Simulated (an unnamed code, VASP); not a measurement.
## One calculation of InSb, two programs

```
In Sb
1.0
     0.00000    3.07351    3.07351
     3.07351    0.00000    3.07351
     3.07351    3.07351    0.00000
In Sb
1 1
Direct
  0.00000 0.00000 0.00000
  0.50000 0.50000 0.50000
```

Alike in both runs: task single point; functional LDA; k mesh 6 × 6 × 6; occupations gaussian, width 0.1 eV; no spin polarisation.

|  | VASP | unnamed code |
| --- | --- | --- |
| version | VASP 6.6.1 | unnamed code |
| potentials or method | VASP PAW LDA potentials, release 64 (In_d, Sb) | scalar-relativistic, plane waves, PAW |
| plane-wave cutoff (eV) | 500 | 420 |
| valence electrons in the cell | 18 | 28 |

```csv
,VASP,unnamed code,unnamed code less VASP
gap on the k mesh at the Fermi level (eV),none,none,-
pressure (GPa),-4.1,-4.1,-0.06
```

LDA's correlation is that of Perdew and Zunger in VASP and of Perdew and Wang (1992) in the unnamed code. A gap of «none» marks a metal or a gap that the smearing closes. VASP's potentials hold 18 valence electrons a cell and the unnamed code's 28, so a difference there can come from the potentials and not from the codes.

Spin-orbit coupling is off throughout.

Run times:

- unnamed code: 0.69 s of wall time on 2 threads of an Intel Xeon Platinum 8488C (Sapphire Rapids), started by `dft run input.yaml --threads 2 --pin off --max-ram 5120MiB --backend cpu --events-out ev --progress --plain --runs-dir out`.

Each run was timed once on a host shared with other jobs, which can slow it. A time includes anything else that the run computed. The unnamed code was a development build. These times show the scale of the cost.
